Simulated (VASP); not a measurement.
# Be13Zn3Se16 (P1) in VASP: single point with HSE06

Aim: the single point of Be13Zn3Se16 with HSE06.

All numbers are computed with VASP 6.6.1; they aren't measurements. Logs are shortened: lines on timing, memory, paths and dates and some standing lists are left out, and cuts for length are marked.

## 1. The cell of the first run

The typed cell holds 64 atoms: a = 10.447 Å, b = 10.447 Å, c = 10.447 Å, α = 90.00°, β = 90.00°, γ = 90.00°.

## 2. Single point, HSE06

POSCAR reads:

```
Be13Zn3Se16
1.0
   10.4468650000      0.0000000000      0.0000000000
    0.0000000000     10.4468650000      0.0000000000
    0.0000000000      0.0000000000     10.4468650000
Be Zn Se
26 6 32
Direct
    0.0055430000      0.0060710000      0.0063890000
    0.9981560000      0.9996030000      0.4948540000
    0.9970210000      0.4992610000      0.4961510000
    0.4945010000      0.0049960000      0.0045950000
    0.4981730000      0.9995340000      0.4937110000
    0.4956980000      0.4942230000      0.0024890000
    0.5014450000      0.4999610000      0.4971110000
    0.2515910000      0.2480400000      0.9991800000
    0.2522860000      0.7525830000      0.0054600000
    0.2495220000      0.7495450000      0.4956960000
    0.7467760000      0.2500930000      0.0027960000
    0.7479340000      0.2515030000      0.4973180000
    0.7489270000      0.7465930000      0.4909330000
    0.2497220000      0.9982510000      0.2479580000
    0.2486920000      0.0021170000      0.7516530000
    0.2505740000      0.5020780000      0.2501140000
    0.2520610000      0.4976490000      0.7494070000
    0.7493960000      0.0023520000      0.2522480000
    0.7453350000      0.4966880000      0.2541930000
    0.7463830000      0.4914420000      0.7435250000
    0.9960550000      0.2485020000      0.2501320000
    0.9990530000      0.2493200000      0.7500460000
    0.0021280000      0.7534430000      0.2549560000
    0.5005910000      0.2491640000      0.2472310000
    0.4995990000      0.2517790000      0.7515030000
    0.4969550000      0.7486760000      0.2519380000
    0.0029250000      0.4967650000      0.0031030000
    0.2496520000      0.2506280000      0.5016480000
    0.7490550000      0.7499930000      0.0093410000
    0.7515950000      0.0085650000      0.7479420000
    0.0058040000      0.7513640000      0.7465800000
    0.4957570000      0.7474590000      0.7475200000
    0.1280620000      0.1289990000      0.1287110000
    0.1140700000      0.1159800000      0.6317780000
    0.1320170000      0.6357050000      0.1344720000
    0.1344760000      0.6147300000      0.6146490000
    0.6246640000      0.1251320000      0.1257360000
    0.6140740000      0.1343670000      0.6145420000
    0.6140360000      0.6143690000      0.1350260000
    0.6324370000      0.6178770000      0.6146120000
    0.3725910000      0.3725140000      0.1267310000
    0.3852230000      0.3841950000      0.6325760000
    0.3763890000      0.8755650000      0.1273180000
    0.3650880000      0.8834610000      0.6155640000
    0.8645150000      0.3678620000      0.1340610000
    0.8757690000      0.3717620000      0.6226890000
    0.8853000000      0.8852390000      0.1356990000
    0.8720680000      0.8737190000      0.6062480000
    0.3804800000      0.1187260000      0.3645250000
    0.3755010000      0.1265550000      0.8748550000
    0.3755070000      0.6250210000      0.3762450000
    0.3651720000      0.6168690000      0.8850710000
    0.8740390000      0.1266770000      0.3762560000
    0.8839480000      0.1354440000      0.8868590000
    0.8748040000      0.6244040000      0.3712810000
    0.8644940000      0.6155160000      0.8646450000
    0.1164200000      0.3814020000      0.3655030000
    0.1337200000      0.3658070000      0.8662490000
    0.1266100000      0.8771610000      0.3756170000
    0.1336660000      0.8832710000      0.8860550000
    0.6225740000      0.3731900000      0.3749650000
    0.6242410000      0.3733610000      0.8764340000
    0.6242520000      0.8738010000      0.3726600000
    0.6155980000      0.8855640000      0.8840870000
```

INCAR.step1 reads:

```
SYSTEM = Be13Zn3Se16
PREC = Accurate ; ENCUT = 520
EDIFF = 1E-5 ; ISMEAR = -1
SIGMA = 0.05 ; LREAL = Auto
LASPH = .TRUE. ; NELM = 80
ALGO = Normal ; ISIF = 2
LWAVE = .TRUE. ; LCHARG = .FALSE.
GGA = PE ; NBANDS = 196
LUSENCCL = .FALSE.
```

INCAR.step2 reads:

```
SYSTEM = Be13Zn3Se16
PREC = Accurate ; ENCUT = 520
EDIFF = 1E-6 ; ISMEAR = -1
SIGMA = 0.05 ; LREAL = Auto
LASPH = .TRUE. ; NELM = 80
ALGO = Normal ; ISIF = 2
LWAVE = .FALSE. ; LCHARG = .FALSE.
GGA = PE ; LHFCALC = .TRUE.
HFSCREEN = 0.2079 ; PRECFOCK = Fast
ISTART = 1 ; NBANDS = 196
LUSENCCL = .FALSE.
```

KPOINTS reads:

```
Automatic mesh
0
G
  1 1 1
  0 0 0
```

Potentials or basis: VASP PAW PBE potentials, release 64 (Be, Zn, Se).

On the command line:

```console
$ cat potpaw_PBE.64/Be/POTCAR potpaw_PBE.64/Zn/POTCAR potpaw_PBE.64/Se/POTCAR > POTCAR
$ cp INCAR.step1 INCAR
$ mpirun -np 1 vasp_gam > vasp.out
$ cp INCAR.step2 INCAR
$ mpirun -np 1 vasp_gam > vasp.out
```

OUTCAR:

```text
SYSTEM = Be13Zn3Se16
   PREC = Accurate
   ENCUT = 520
   EDIFF = 1E-6
   ISMEAR = -1
   LREAL = Auto
   LASPH = .TRUE.
   NELM = 80
   ISIF = 2
   GGA = PE
   LHFCALC = .TRUE.
   HFSCREEN = 0.2079
   PRECFOCK = Fast
   ISTART = 1

 ion  position               nearest neighbor table
   1  0.006  0.006  0.006-  33 2.22  47 2.24  54 2.24  60 2.24
   2  0.998  1.000  0.495-  48 2.20  53 2.23  59 2.23  34 2.23
   3  0.997  0.499  0.496-  57 2.22  55 2.25  36 2.25  46 2.26
   4  0.495  0.005  0.005-  64 2.18  43 2.23  50 2.23  37 2.24
   5  0.498  1.000  0.494-  49 2.21  44 2.24  38 2.25  63 2.25
   6  0.496  0.494  0.002-  41 2.23  52 2.24  39 2.24  62 2.27
[... 56 lines left out ...]
  63  0.624  0.874  0.373-  13 2.23   5 2.25  26 2.25  18 2.26
  64  0.616  0.886  0.884-   4 2.18  29 2.38  32 2.38  30 2.39

  LATTYP: Found a simple cubic cell.
 ALAT       =    10.4468650000

  Lattice vectors:

 A1 = (  10.4468650000,   0.0000000000,   0.0000000000)
 A2 = (   0.0000000000,  10.4468650000,   0.0000000000)
 A3 = (   0.0000000000,   0.0000000000,  10.4468650000)

Analysis of symmetry for initial positions (statically):
=====================================================================
 Subroutine PRICEL returns:
 Original cell was already a primitive cell.

 Routine SETGRP: Setting up the symmetry group for a
 simple cubic supercell.

 Subroutine GETGRP returns: Found  1 space group operations
 (whereof  1 operations were pure point group operations)
 out of a pool of 48 trial point group operations.

The static configuration has the point symmetry C_1 .

Analysis of symmetry for dynamics (positions and initial velocities):
=====================================================================
 Subroutine PRICEL returns:
 Original cell was already a primitive cell.

 Routine SETGRP: Setting up the symmetry group for a
 simple cubic supercell.

 Subroutine GETGRP returns: Found  1 space group operations
 (whereof  1 operations were pure point group operations)
 out of a pool of 48 trial point group operations.

The dynamic configuration has the point symmetry C_1 .

 Subroutine INISYM returns: Found  1 space group operations
 (whereof  1 operations are pure point group operations),
 and found     1 'primitive' translations

----------------------------------------------------------------------------------------

                                     Primitive cell

  volume of cell :    1140.1394

  direct lattice vectors                    reciprocal lattice vectors
    10.446865000  0.000000000  0.000000000     0.095722497  0.000000000  0.000000000
     0.000000000 10.446865000  0.000000000     0.000000000  0.095722497  0.000000000
     0.000000000  0.000000000 10.446865000     0.000000000  0.000000000  0.095722497

  length of vectors
    10.446865000 10.446865000 10.446865000     0.095722497  0.095722497  0.095722497

  position of ions in fractional coordinates (direct lattice)
     0.005543000  0.006071000  0.006389000
     0.998156000  0.999603000  0.494854000
     0.997021000  0.499261000  0.496151000
     0.494501000  0.004996000  0.004595000
     0.498173000  0.999534000  0.493711000
     0.495698000  0.494223000  0.002489000
[... 56 lines left out ...]
     0.624252000  0.873801000  0.372660000
     0.615598000  0.885564000  0.884087000

  ion indices of the primitive-cell ions
   primitive index   ion index
                 1           1
                 2           2
                 3           3
                 4           4
                 5           5
                 6           6
[... 56 lines left out ...]
                63          63
                64          64

----------------------------------------------------------------------------------------

 KPOINTS: Automatic mesh

Automatic generation of k-mesh.
 Grid dimensions read from file:
 generate k-points for:    1    1    1

 Generating k-lattice:

  Cartesian coordinates                     Fractional coordinates (reciprocal lattice)
     0.095722497  0.000000000  0.000000000     1.000000000  0.000000000  0.000000000
     0.000000000  0.095722497  0.000000000     0.000000000  1.000000000  0.000000000
     0.000000000  0.000000000  0.095722497     0.000000000  0.000000000  1.000000000

  Length of vectors
     0.095722497  0.095722497  0.095722497

  Shift w.r.t. Gamma in fractional coordinates (k-lattice)
     0.000000000  0.000000000  0.000000000

 Subroutine IBZKPT returns following result:
 ===========================================

 Found      1 irreducible k-points:

 Following reciprocal coordinates:
            Coordinates               Weight
  0.000000  0.000000  0.000000      1.000000
   k-points           NKPTS =      1   k-points in BZ     NKDIM =      1   number of bands    NBANDS=    196
   number of dos      NEDOS =    301   number of ions     NIONS =     64
   total plane-waves  NPLWV = 512000
   dimension x,y,z NGX =    80 NGY =   80 NGZ =   80
   dimension x,y,z NGXF=   160 NGYF=  160 NGZF=  160
   ions per type =              26   6  32
   NGX,Y,Z   is equivalent  to a cutoff of  12.73, 12.73, 12.73 a.u.
   NGXF,Y,Z  is equivalent  to a cutoff of  25.46, 25.46, 25.46 a.u.
 SYSTEM =  Be13Zn3Se16
   PREC   = accura    normal or accurate (medium, high low for compatibility)
   ISTART =      1    job   : 0-new  1-cont  2-samecut
   ICHARG =      0    charge: 1-file 2-atom 10-const
   ISPIN  =      1    spin polarized calculation?
   LNONCOLLINEAR =      F non collinear calculations
   LSORBIT =      F    spin-orbit coupling
   LASPH  =      T    aspherical Exc in radial PAW
   ENCUT  =  520.0 eV  38.22 Ry    6.18 a.u.  19.42 19.42 19.42*2*pi/ulx,y,z
   NELM   =     80;   NELMIN=  2; NELMDL=  0     # of ELM steps
   EDIFF  = 0.1E-05   stopping-criterion for ELM
   LREAL  =      T    real-space projection
   EDIFFG = 0.1E-04   stopping-criterion for IOM
   NSW    =      0    number of steps for IOM
   IBRION =     -1    ionic relax: 0-MD 1-quasi-New 2-CG
   NFREE  =      0    steps in history (QN), initial steepest desc. (CG)
   ISIF   =      2    stress and relaxation
   ISYM   =      3    0-nonsym 1-usesym 2-fastsym
   POTIM  = 0.5000    time-step for ionic-motion
   TEBEG  =    0.0;   TEEND  =   0.0 temperature during run
   PSTRESS=    0.0 pullay stress
   NELECT =     316.0000    total number of electrons
   NUPDOWN=      -1.0000    fix difference up-down
   EMIN   =  10.00;   EMAX   =-10.00  energy-range for DOS
   EFERMI =   0.00;   METHOD = LEGACY
   ISMEAR =    -1;   SIGMA  =   0.05  broadening in eV -4-tet -1-fermi 0-gaus
   EFERMI_NEDOS =   21; number of points for ismear=-14 and -15
   IALGO  =     38    algorithm
   IMIX   =      1    mixing-type and parameters
     AMIX     =   0.40;   BMIX     =  1.00
     AMIX_MAG =   1.60;   BMIX_MAG =  1.00
  volume/ion in A,a.u.               =      17.81       120.22
  Fermi-wavevector in a.u.,A,eV,Ry     =   1.067377  2.017050 15.501034  1.139294
  Thomas-Fermi vector in A             =   2.202992
   LORBIT       =      0    0 simple, 1 ext, 2 COOP (PROOUT), +10 PAW based schemes
   GGA     = PE    functional components
   LHFCALC =     T    Hartree Fock is set to
   PRECFOCK=fast      Normal, Fast or Accurate (Low or Medium for compatibility)
   ENCUT4O =  -1.0   cutoff for four orbital integrals eV
   NKREDX  =     1    reduce k-point grid by
   NKREDY  =     1    reduce k-point grid by
   NKREDZ  =     1    reduce k-point grid by
   AEXX    =    0.2500 exact exchange contribution
   HFSCREEN=    0.2079 screening length (either q_TF or 0.3 A-1)
   HFSCREENC=   0.2079 screening length for correlation (either q_TF or 0.3 A-1)
   ENCUTFOCK=  -1.0 apply spherical cutoff to Coloumb kernel
   IVDW    =     0    specifies the selected vdW correction
   LEPSILON=     F    determine dielectric tensor
   LRPA    =     F    only Hartree local field effects (RPA)
 non-spin polarized calculation
  energy-cutoff  :      520.00
  volume of cell :     1140.14
 maximum number of plane-waves:     15420
 NGX is ok and might be reduce to    80

 number of electron     316.0000002 magnetization

 Free energy of the ion-electron system (eV)
  ---------------------------------------------------
  ext. energy  EPLUGINS =         0.00000000
  ---------------------------------------------------
  free energy    TOTEN  =      -304.99254454 eV

  energy without entropy =     -304.99254454  energy(sigma->0) =     -304.99254454

 E-fermi :   3.7780     XC(G=0):  -7.8811

 val. band max:        2.5263410045   @ k =   0.0000   0.0000   0.0000
 cond. band min:       5.9954973547   @ k =   0.0000   0.0000   0.0000
 fundamental gap:      3.4691563502
 Fermi energy:         3.7779544440

 k-point     1 :       0.0000    0.0000    0.0000
  band No.  band energies     occupation
      1     -12.5299      2.00000
      2     -11.7890      2.00000
      3     -11.7648      2.00000
      4     -11.7493      2.00000
      5     -11.7296      2.00000
      6     -11.7073      2.00000
[... 162 lines left out ...]
    169       7.3228      0.00000
    170       7.3506      0.00000
 [bands above 170 left out]

------------------------ aborting loop because EDIFF is reached ----------------------------------------

  FORCE on cell =-STRESS in cart. coord.  units (eV):
  Direction    XX          YY          ZZ          XY          YZ          ZX
  --------------------------------------------------------------------------------------
  -------------------------------------------------------------------------------------
  Total       11.2556311     11.0711632     11.8811729      0.0772693      0.2320393     -0.1635523
  in kB       15.8169407     15.5577178     16.6959814      0.1085825      0.3260725     -0.2298314
  external PRESSURE =      16.0235466 kB  Pullay stress =       0.0000000 kB

 VOLUME and BASIS-vectors are now :
 -----------------------------------------------------------------------------
  energy-cutoff  :      520.00
  volume of cell :     1140.14
      direct lattice vectors                 reciprocal lattice vectors
    10.446865000  0.000000000  0.000000000     0.095722497  0.000000000  0.000000000
     0.000000000 10.446865000  0.000000000     0.000000000  0.095722497  0.000000000
     0.000000000  0.000000000 10.446865000     0.000000000  0.000000000  0.095722497

 POSITION                                       TOTAL-FORCE (eV/Angst)
 -----------------------------------------------------------------------------------
      0.05791      0.06342      0.06675         0.064913      0.058612      0.067213
     10.42760     10.44272      5.16967         0.003236     -0.010737      0.043192
     10.41574      5.21571      5.18322         0.053494     -0.004976     -0.011964
      5.16599      0.05219      0.04800         0.065276      0.008594      0.022947
      5.20435     10.44200      5.15773        -0.005918      0.047010     -0.002789
      5.17849      5.16308      0.02600         0.002008      0.009784      0.047721
[... 56 lines left out ...]
      6.52148      9.12848      3.89313        -0.029584     -0.045294     -0.034891
      6.43107      9.25137      9.23594        -0.113051      0.117288      0.110922
 -----------------------------------------------------------------------------------
    total drift:                               -0.027546      0.008279      0.015053

  FREE ENERGIE OF THE ION-ELECTRON SYSTEM (eV)
  ---------------------------------------------------
  free  energy   TOTEN  =      -304.9925445405 eV

  energy  without entropy=     -304.9925445404  energy(sigma->0) =     -304.99254454
```

Wall time 7 min (1 × NVIDIA H100 80GB with 1 thread of AMD EPYC 7R13 (Zen 3), shared host); peak memory 1.7 GiB.

Results:

```
Free energy            : -304.9925 eV
Pressure               : 1.6 GPa
Largest force          : 0.197 eV/Å
Band gap on the k mesh : 3.47 eV
```

Forces in eV/Å, atoms in the order of the input:
```
Be   0.065  0.059  0.067
Be   0.003 -0.011  0.043
Be   0.053 -0.005 -0.012
Be   0.065  0.009  0.023
Be  -0.006  0.047 -0.003
Be   0.002  0.010  0.048
Be   0.070  0.018  0.026
Be   0.037  0.024  0.025
Be   0.058  0.031  0.059
Be   0.020  0.025  0.010
Be   0.033  0.028  0.064
Be   0.018  0.014  0.019
Be   0.036  0.019  0.015
Be   0.058  0.024  0.023
Be   0.032  0.040  0.022
Be   0.031  0.027  0.046
Be   0.024  0.002  0.039
Be   0.043  0.039  0.039
Be   0.024  0.001  0.014
Be   0.034  0.033  0.013
Be   0.014  0.044  0.017
Be   0.066  0.005  0.018
Be   0.061  0.047  0.046
Be   0.034  0.001  0.037
Be   0.044  0.036  0.026
Be   0.038  0.019  0.025
Zn  -0.009 -0.019 -0.008
Zn  -0.005 -0.007 -0.016
Zn  -0.002 -0.014 -0.007
Zn   0.000 -0.010 -0.014
Zn  -0.014 -0.013 -0.013
Zn  -0.023 -0.024 -0.024
Se  -0.056 -0.049 -0.045
Se  -0.099 -0.081  0.104
Se   0.019  0.038  0.018
Se   0.085 -0.084 -0.071
Se  -0.050 -0.004 -0.013
Se  -0.092  0.079 -0.082
Se  -0.086 -0.081  0.079
Se   0.081 -0.107 -0.123
Se  -0.030 -0.018 -0.042
Se   0.026  0.029  0.022
Se  -0.047 -0.029 -0.032
Se  -0.079  0.090 -0.079
Se  -0.112 -0.092  0.106
Se  -0.052 -0.034 -0.021
Se   0.028  0.024  0.015
Se   0.028  0.041 -0.183
Se   0.098 -0.096 -0.089
Se  -0.034 -0.001 -0.043
Se  -0.026 -0.041 -0.006
Se  -0.109 -0.074  0.096
Se  -0.044 -0.018 -0.037
Se   0.017  0.021  0.035
Se  -0.049 -0.012 -0.037
Se  -0.052 -0.035 -0.043
Se  -0.100  0.109 -0.093
Se   0.099 -0.064 -0.126
Se  -0.043 -0.034 -0.039
Se   0.015  0.027  0.043
Se  -0.063 -0.018 -0.021
Se  -0.034 -0.056 -0.037
Se  -0.030 -0.045 -0.035
Se  -0.113  0.117  0.111
```

Stress tensor (GPa, compression positive):
```
 1.58  0.01 -0.02
 0.01  1.56  0.03
-0.02  0.03  1.67
```

Levels at points of the mesh, in eV from the valence-band top:
| k point | band 156 | band 157 | band 158 | band 159 | band 160 | band 161 |
| --- | --- | --- | --- | --- | --- | --- |
| (0.00, 0.00, 0.00) | -0.02 | -0.01 | 0.00 | 3.47 | 3.48 | 3.49 |

Caveat: the k points lie up to 0.60 Å⁻¹ apart; the PAW data sets were made with another functional, which shifts forces and pressure a little.
